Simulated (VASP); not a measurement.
# GaN in VASP: single point with PBEsol+D3(BJ)

Aim: the single point of GaN with PBEsol+D3(BJ).

All numbers are computed with VASP 6.6.1; they aren't measurements. Logs are shortened: lines on timing, memory, paths and dates and some standing lists are left out, and cuts for length are marked.

## Step 1: The cell of the first run

The cell holds a slab with vacuum, 2 atoms: a = 3.210 Å, b = 3.210 Å, c = 21.560 Å, α = 90.00°, β = 90.00°, γ = 120.00°.

## Step 2: Single point, PBEsol+D3(BJ)

Input file INCAR:

```
SYSTEM = GaN
PREC     = Accurate       ! precision mode
ENCUT    = 520            ! plane-wave cutoff, eV
EDIFF    = 1E-6           ! SCF threshold, eV
ISMEAR   = 0              ! smearing method
SIGMA    = 0.04           ! smearing width, eV
LREAL    = .False.        ! projectors in reciprocal space
LASPH    = .True.         ! aspherical terms in the spheres
NELM     = 120            ! most SCF steps
ALGO     = Normal         ! electronic algorithm
ISIF     = 2              ! what is computed and relaxed
LWAVE    = .False.        ! write WAVECAR
LCHARG   = .True.         ! write CHGCAR
LDIPOL   = .True.       
IDIPOL   = 3            
DIPOL    = 0.5 0.5 0.648
GGA      = PS             ! functional
IVDW     = 12             ! dispersion correction
LELF     = .True.         ! ELF
LVHAR    = .True.       
LVACPOTAV= .True.       
NBANDS   = 16             ! bands
GGA_COMPAT= .False.      
NELMDL   = -8
```

Input file KPOINTS:

```
Automatic mesh
0
Gamma
  12 12 1
  0 0 0
```

Input file POSCAR:

```
GaN
1.0
    3.2095679832      0.0000000000      0.0000000000
   -1.6047839916      2.7795674086      0.0000000000
    0.0000000000      0.0000000000     21.5600000000
Ga N
1 1
Direct
    0.3333333333      0.6666666667      0.6471775243
    0.0000000000      0.0000000000      0.6484068952
```

Potentials or basis: VASP PAW PBE potentials, release 64 (Ga_d, N).

Launch:

```console
$ cat potpaw_PBE.64/Ga_d/POTCAR potpaw_PBE.64/N/POTCAR > POTCAR
$ mpirun -np 1 vasp_std > vasp.out
```

OUTCAR:

```text
SYSTEM = GaN
   PREC = Accurate
   ENCUT = 520
   EDIFF = 1E-6
   ISMEAR = 0
   LREAL = .False.
   LASPH = .True.
   NELM = 120
   ISIF = 2
   GGA = PS
   IVDW = 12
   NELMDL = -8
 IVDW          = 12

 ion  position               nearest neighbor table
   1  0.333  0.667  0.647-   2 1.85   2 1.85   2 1.85
   2  0.000  0.000  0.648-   1 1.85   1 1.85   1 1.85

  LATTYP: Found a hexagonal cell.
 ALAT       =     3.2095679832
 C/A-ratio  =     6.7174149645

  Lattice vectors:

 A1 = (   3.2095679832,   0.0000000000,   0.0000000000)
 A2 = (  -1.6047839916,   2.7795674086,   0.0000000000)
 A3 = (   0.0000000000,   0.0000000000,  21.5600000000)

Analysis of symmetry for initial positions (statically):
=====================================================================
 Subroutine PRICEL returns:
 Original cell was already a primitive cell.

 Routine SETGRP: Setting up the symmetry group for a
 hexagonal supercell.

 Subroutine GETGRP returns: Found  6 space group operations
 (whereof  6 operations were pure point group operations)
 out of a pool of 24 trial point group operations.

The static configuration has the point symmetry C_3v.

Analysis of symmetry for dynamics (positions and initial velocities):
=====================================================================
 Subroutine PRICEL returns:
 Original cell was already a primitive cell.

 Routine SETGRP: Setting up the symmetry group for a
 hexagonal supercell.

 Subroutine GETGRP returns: Found  6 space group operations
 (whereof  6 operations were pure point group operations)
 out of a pool of 24 trial point group operations.

The dynamic configuration has the point symmetry C_3v.

 Subroutine INISYM returns: Found  6 space group operations
 (whereof  6 operations are pure point group operations),
 and found     1 'primitive' translations

----------------------------------------------------------------------------------------

                                     Primitive cell

  volume of cell :     192.3413

  direct lattice vectors                    reciprocal lattice vectors
     3.209567983  0.000000000  0.000000000     0.311568412  0.179884107  0.000000000
    -1.604783992  2.779567409  0.000000000     0.000000000  0.359768213  0.000000000
     0.000000000  0.000000000 21.560000000     0.000000000  0.000000000  0.046382189

  length of vectors
     3.209567983  3.209567983 21.560000000     0.359768213  0.359768213  0.046382189

  position of ions in fractional coordinates (direct lattice)
     0.333333333  0.666666667  0.647177524
     0.000000000  0.000000000  0.648406895

  ion indices of the primitive-cell ions
   primitive index   ion index
                 1           1
                 2           2

----------------------------------------------------------------------------------------

 KPOINTS: Automatic mesh

Automatic generation of k-mesh.
 Grid dimensions read from file:
 generate k-points for:   12   12    1

 Generating k-lattice:

  Cartesian coordinates                     Fractional coordinates (reciprocal lattice)
     0.025964034  0.014990342  0.000000000     0.083333333  0.000000000  0.000000000
     0.000000000  0.029980684  0.000000000     0.000000000  0.083333333  0.000000000
     0.000000000  0.000000000  0.046382189     0.000000000  0.000000000  1.000000000

  Length of vectors
     0.029980684  0.029980684  0.046382189

  Shift w.r.t. Gamma in fractional coordinates (k-lattice)
     0.000000000  0.000000000  0.000000000

 Subroutine IBZKPT returns following result:
 ===========================================

 Found     19 irreducible k-points:

 Following reciprocal coordinates:
            Coordinates               Weight
  0.000000  0.000000  0.000000      1.000000
  0.083333  0.000000  0.000000      6.000000
  0.166667 -0.000000  0.000000      6.000000
  0.250000  0.000000  0.000000      6.000000
  0.333333  0.000000  0.000000      6.000000
  0.416667 -0.000000  0.000000      6.000000
[... 11 lines left out ...]
  0.333333  0.250000  0.000000     12.000000
  0.333333  0.333333  0.000000      2.000000
   k-points           NKPTS =     19   k-points in BZ     NKDIM =     19   number of bands    NBANDS=     16
   number of dos      NEDOS =    301   number of ions     NIONS =      2
   total plane-waves  NPLWV =  92160
   dimension x,y,z NGX =    24 NGY =   24 NGZ =  160
   dimension x,y,z NGXF=    48 NGYF=   48 NGZF=  320
   ions per type =               1   1
   NGX,Y,Z   is equivalent  to a cutoff of  12.43, 12.43, 12.34 a.u.
   NGXF,Y,Z  is equivalent  to a cutoff of  24.86, 24.86, 24.67 a.u.
 SYSTEM =  GaN
   PREC   = accura    normal or accurate (medium, high low for compatibility)
   ISTART =      0    job   : 0-new  1-cont  2-samecut
   ICHARG =      2    charge: 1-file 2-atom 10-const
   ISPIN  =      1    spin polarized calculation?
   LNONCOLLINEAR =      F non collinear calculations
   LSORBIT =      F    spin-orbit coupling
   LASPH  =      T    aspherical Exc in radial PAW
   ENCUT  =  520.0 eV  38.22 Ry    6.18 a.u.   5.97  5.97 40.09*2*pi/ulx,y,z
   NELM   =    120;   NELMIN=  2; NELMDL= -8     # of ELM steps
   EDIFF  = 0.1E-05   stopping-criterion for ELM
   LREAL  =      F    real-space projection
   EDIFFG = 0.1E-04   stopping-criterion for IOM
   NSW    =      0    number of steps for IOM
   IBRION =     -1    ionic relax: 0-MD 1-quasi-New 2-CG
   NFREE  =      0    steps in history (QN), initial steepest desc. (CG)
   ISIF   =      2    stress and relaxation
   ISYM   =      2    0-nonsym 1-usesym 2-fastsym
   POTIM  = 0.5000    time-step for ionic-motion
   TEBEG  =    0.0;   TEEND  =   0.0 temperature during run
   PSTRESS=    0.0 pullay stress
   NELECT =      18.0000    total number of electrons
   NUPDOWN=      -1.0000    fix difference up-down
   EMIN   =  10.00;   EMAX   =-10.00  energy-range for DOS
   EFERMI =   0.00;   METHOD = LEGACY
   ISMEAR =     0;   SIGMA  =   0.04  broadening in eV -4-tet -1-fermi 0-gaus
   EFERMI_NEDOS =   21; number of points for ismear=-14 and -15
   IALGO  =     38    algorithm
   IMIX   =      4    mixing-type and parameters
     AMIX     =   0.40;   BMIX     =  1.00
     AMIX_MAG =   1.60;   BMIX_MAG =  1.00
  volume/ion in A,a.u.               =      96.17       648.99
  Fermi-wavevector in a.u.,A,eV,Ry     =   0.743261  1.404560  7.516365  0.552437
  Thomas-Fermi vector in A             =   1.838335
   LORBIT       =      0    0 simple, 1 ext, 2 COOP (PROOUT), +10 PAW based schemes
   GGA     = PS    functional components
   LHFCALC =     F    Hartree Fock is set to
   AEXX    =    0.0000 exact exchange contribution
   IVDW    =    12    specifies the selected vdW correction
   LEPSILON=     F    determine dielectric tensor
   LRPA    =     F    only Hartree local field effects (RPA)
 non-spin polarized calculation
 Gauss-broadening in eV      SIGMA  =   0.04
  energy-cutoff  :      520.00
  volume of cell :      192.34
 maximum number of plane-waves:      5232
 NGX is ok and might be reduce to    24
   NGX = 11   NGY = 11   NGZ = 81

 dipolmoment           0.000000      0.000000     -0.000000 electrons x Angstroem

 number of electron      17.9999998 magnetization

 dipolmoment           0.000000      0.000000      0.007625 electrons x Angstroem

 Free energy of the ion-electron system (eV)
  ---------------------------------------------------
  ext. energy  EPLUGINS =         0.00000000
  ---------------------------------------------------
  free energy    TOTEN  =       -12.24427368 eV

  energy without entropy =      -12.24427368  energy(sigma->0) =      -12.24427368

 E-fermi :  -4.0135     XC(G=0):  -2.0488

 val. band max:       -4.1812477666   @ k =   0.3333   0.3333   0.0000
 cond. band min:      -1.9969456239   @ k =   0.0000   0.0000   0.0000
 fundamental gap:      2.1843021427
 Fermi energy:        -4.0135320127

 k-point     1 :       0.0000    0.0000    0.0000
  band No.  band energies     occupation
      1     -19.4375      2.00000
      2     -17.5250      2.00000
      3     -17.5250      2.00000
      4     -17.2699      2.00000
      5     -17.2699      2.00000
      6     -16.5940      2.00000
[... 8 lines left out ...]
     15       2.9166      0.00000
     16       3.2512      0.00000

 k-point     2 :       0.0833    0.0000    0.0000
  band No.  band energies     occupation
      1     -19.3837      2.00000
      2     -17.5284      2.00000
      3     -17.5052      2.00000
      4     -17.2785      2.00000
      5     -17.2711      2.00000
      6     -16.5571      2.00000
[... 8 lines left out ...]
     15       3.0690      0.00000
     16       3.3184      0.00000

 k-point     3 :       0.1667   -0.0000    0.0000
  band No.  band energies     occupation
      1     -19.2408      2.00000
      2     -17.5310      2.00000
      3     -17.4505      2.00000
      4     -17.3018      2.00000
      5     -17.2745      2.00000
      6     -16.4408      2.00000
[... 8 lines left out ...]
     15       3.4876      0.00000
     16       3.5244      0.00000

 k-point     4 :       0.2500    0.0000    0.0000
  band No.  band energies     occupation
      1     -19.0610      2.00000
      2     -17.5179      2.00000
      3     -17.3738      2.00000
      4     -17.3329      2.00000
      5     -17.2790      2.00000
      6     -16.2287      2.00000
[... 8 lines left out ...]
     15       3.8841      0.00000
     16       4.0139      0.00000
[... 229 lines left out ...]
 k-point    17 :       0.2500    0.2500    0.0000
  band No.  band energies     occupation
      1     -18.7617      2.00000
      2     -17.5000      2.00000
      3     -17.3737      2.00000
      4     -17.3083      2.00000
      5     -17.2317      2.00000
      6     -15.3986      2.00000
[... 8 lines left out ...]
     15       5.4228      0.00000
     16       5.5801      0.00000

 k-point    18 :       0.3333    0.2500    0.0000
  band No.  band energies     occupation
      1     -18.7163      2.00000
      2     -17.4904      2.00000
      3     -17.3774      2.00000
      4     -17.3168      2.00000
      5     -17.2198      2.00000
      6     -15.1444      2.00000
[... 8 lines left out ...]
     15       6.3563      0.00000
     16       6.4351      0.00000

 k-point    19 :       0.3333    0.3333    0.0000
  band No.  band energies     occupation
      1     -18.6967      2.00000
      2     -17.4930      2.00000
      3     -17.3748      2.00000
      4     -17.3238      2.00000
      5     -17.2194      2.00000
      6     -15.0396      2.00000
[... 8 lines left out ...]
     15       7.1312      0.00000
     16       7.4433      0.00000

------------------------ aborting loop because EDIFF is reached ----------------------------------------

 Edisp (eV)   -0.12842

 E8    (eV) :    -0.0838

  FORCE on cell =-STRESS in cart. coord.  units (eV):
  Direction    XX          YY          ZZ          XY          YZ          ZX
  --------------------------------------------------------------------------------------
  -------------------------------------------------------------------------------------
  Total      -1.17937    -1.17937    -0.01449     0.00000    -0.00000     0.00000
  in kB      -9.82402    -9.82402    -0.12068     0.00000    -0.00000     0.00000
  external pressure =       -6.59 kB  Pullay stress =        0.00 kB

 VOLUME and BASIS-vectors are now :
 -----------------------------------------------------------------------------
  energy-cutoff  :      520.00
  volume of cell :      192.34
      direct lattice vectors                 reciprocal lattice vectors
     3.209567983  0.000000000  0.000000000     0.311568412  0.179884107  0.000000000
    -1.604783992  2.779567409  0.000000000     0.000000000  0.359768213  0.000000000
     0.000000000  0.000000000 21.560000000     0.000000000  0.000000000  0.046382189

 POSITION                                       TOTAL-FORCE (eV/Angst)
 -----------------------------------------------------------------------------------
     -0.00000      1.85304     13.95315         0.000000      0.000000      0.104374
      0.00000      0.00000     13.97965        -0.000000     -0.000000     -0.104374
 -----------------------------------------------------------------------------------
    total drift:                               -0.000005      0.000004     -0.000998

  FREE ENERGIE OF THE ION-ELECTRON SYSTEM (eV)
  ---------------------------------------------------
  free  energy   TOTEN  =       -12.3726940578 eV

  energy  without entropy=      -12.3726940578  energy(sigma->0) =      -12.37269406

 vacuum level on the upper side and lower side of the slab         1.296         1.141
```

Wall time 2.8 min (1 thread of Intel Xeon (Emerald Rapids), shared host); peak memory 0.3 GiB.

What came out:

* Free energy: -12.3727 eV
* Largest force: 0.104 eV/Å
* Band gap on the k mesh: 2.18 eV (least direct gap 2.50 eV)
* Dispersion energy per atom: -0.064 eV

Forces on the atoms (eV/Å):
```
Ga   0.000  0.000  0.104
N    0.000  0.000 -0.104
```

Caveat: the PAW data sets were made with another functional, which shifts forces and pressure a little.
